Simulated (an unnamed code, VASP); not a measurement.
**One calculation of TaSi2, two programs**

INCAR

```
PREC = Accurate ; ENCUT = 500
EDIFF = 1E-6 ; ISMEAR = 0
SIGMA = 0.15 ; LREAL = False
LASPH = True ; NELM = 120
ALGO = Normal ; ISIF = 2
LWAVE = False ; LCHARG = False
GGA = PE ; NBANDS = 38
GGA_COMPAT = False
```

File KPOINTS:

```
Automatic mesh
0
Gamma
  12 12 6
```

Contents of POSCAR:

```
TaSi2
1.0
    4.8057072896      0.0000000000      0.0000000000
   -2.4028536448      4.1618645960      0.0000000000
    0.0000000000      0.0000000000      6.5973471102
Ta Si
3 6
Direct
    0.4759723082     -0.0480553837      0.5000000000
    0.4759723082      0.5240276918      0.8333333333
    0.0480553837      0.5240276918      0.1666666667
    0.1414266519      0.2828533039      0.5000000000
    0.8235845599      0.1764154401      0.8333333333
    0.7171466961      0.8585733481      0.1666666667
    0.8235845599      0.6471691199      0.5000000000
    0.1414266519      0.8585733481      0.8333333333
    0.3528308801      0.1764154401      0.1666666667
```

Input for the unnamed code:

```yaml
crystal:
  lattice:
    - [4.8057072896, 0.0, 0.0]
    - [-2.4028536448, 4.161864596, 0.0]
    - [0.0, 0.0, 6.5973471102]
  atoms:
    - { symbol: Ta, position: [0.4759723082, -0.0480553837, 0.5] }
    - { symbol: Ta, position: [0.4759723082, 0.5240276918, 0.8333333333] }
    - { symbol: Ta, position: [0.0480553837, 0.5240276918, 0.1666666667] }
    - { symbol: Si, position: [0.1414266519, 0.2828533039, 0.5] }
    - { symbol: Si, position: [0.8235845599, 0.1764154401, 0.8333333333] }
    - { symbol: Si, position: [0.7171466961, 0.8585733481, 0.1666666667] }
    - { symbol: Si, position: [0.8235845599, 0.6471691199, 0.5] }
    - { symbol: Si, position: [0.1414266519, 0.8585733481, 0.8333333333] }
    - { symbol: Si, position: [0.3528308801, 0.1764154401, 0.1666666667] }
basis:
  ecutwfc: 420
kpoints:
  mp_grid: { grid: [12, 12, 6] }
hamiltonian:
  xc: pbe
scf:
  occupations: { method: gaussian, width: 0.15 }
output:
  forces: true
  stress: true
  eigenvalues: true
```

Change from the starting cell: mode 4 (105.5 1/cm) frozen in, largest displacement -0.200 Å.

Alike in both runs: task single point; functional PBE; k mesh 12 × 12 × 6; occupations gaussian, width 0.15 eV; no spin polarisation.

|  | VASP | unnamed code |
| --- | --- | --- |
| version | VASP 6.6.1 | unnamed code |
| potentials or method | VASP PAW PBE potentials, release 64 (Ta_pv, Si) | scalar-relativistic, plane waves, PAW |
| plane-wave cutoff (eV) | 500 | 420 |
| valence electrons in the cell | 57 | 63 |

```tsv
	VASP	unnamed code	unnamed code less VASP
gap on the k mesh at the Fermi level (eV)	none	none	-
pressure (GPa)	0.9	0.8	-0.09
traceless stress, the component that is largest in VASP (GPa)	0.38	0.37	-0.009
rms of the force components (eV/Å)	0.534	0.534	+0.0003
```

Atom by atom the forces differ by 0.002 eV/Å (rms over components). A gap of «none» marks a metal or a gap that the smearing closes. With one functional, cell and mesh, what is left measures potentials, basis and numerics. VASP's potentials hold 57 valence electrons a cell and the unnamed code's 63, so a difference there can come from the potentials and not from the codes.

Neither program's run includes spin-orbit coupling.

Run times:

|  | unnamed code | VASP |
| --- | --- | --- |
| wall time | 39 s | not given |
| run on | 2 threads | 1 core |
| processor | Intel Xeon at 2.5 GHz (Skylake/Cascade Lake) | virtual AMD Turin |
| launch command | `dft run input.yaml --threads 2 --pin off --max-ram 5120MiB --backend cpu --events-out ev --progress --plain --runs-dir out` | `mpirun -np 1 vasp_std > vasp.out` |

Each run was timed once on a shared host, so it is rough. A time includes anything else that the run computed. The unnamed code was a development build.
